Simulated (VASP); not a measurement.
Input of a VASP 6.6.1 run:

File INCAR:

```
SYSTEM = ScSi2
PREC = Accurate
ENCUT = 500
EDIFF = 1E-6
ISMEAR = 0
SIGMA = 0.05
LREAL = .False.
LASPH = .True.
NELM = 120
ALGO = Normal
ISIF = 2
LWAVE = .False.
LCHARG = .True.
GGA = RE
IVDW = 12
LELF = .True.
LVHAR = .True.
NBANDS = 16
GGA_COMPAT = .False.
```

The input KPOINTS:

```
Automatic mesh
0
Gamma
  8 8 6
  0 0 0
```

The input POSCAR:

```
ScSi2
1.0
    4.0072799593      0.0000000000      0.0000000000
   -2.0036399797      3.4704062449      0.0000000000
    0.0000000000      0.0000000000      3.5410656144
Sc Si
1 2
Direct
    0.0000000000      0.0000000000      0.0000000000
    0.3333333333      0.6666666667      0.5000000000
    0.6666666667      0.3333333333      0.5000000000
```

Potentials or basis: VASP PAW PBE potentials, release 64 (Sc_sv, Si).

Launch:

```sh
$ cat potpaw_PBE.64/Sc_sv/POTCAR potpaw_PBE.64/Si/POTCAR > POTCAR
$ mpirun -np 1 vasp_std > vasp.out
```

**Question.** What does it give for the pressure?

**Answer.** -4.0 GPa.

**Question.** Estimate the band gap on the k mesh.

**Answer.** Zero (an odd number of electrons rules out a gap without spin polarisation).

**Question.** Predict the dispersion energy per atom.

**Answer.** -0.844 eV.

Stress tensor (GPa, compression positive):
```
-4.05  0.00  0.00
 0.00 -4.05  0.00
 0.00  0.00 -3.77
```

Caveat: the cell stands under tension; the PAW data sets were made with another functional, which shifts forces and pressure a little; an odd number of electrons without spin polarisation forces a metal; a magnetic or distorted state may lie lower.

Run time: the revPBE+D3(BJ) single point behind this (3 atoms in its input) took 29 s (wall time) on one MPI rank of Intel Xeon 8481C. The host was shared with other jobs, which can slow a run.
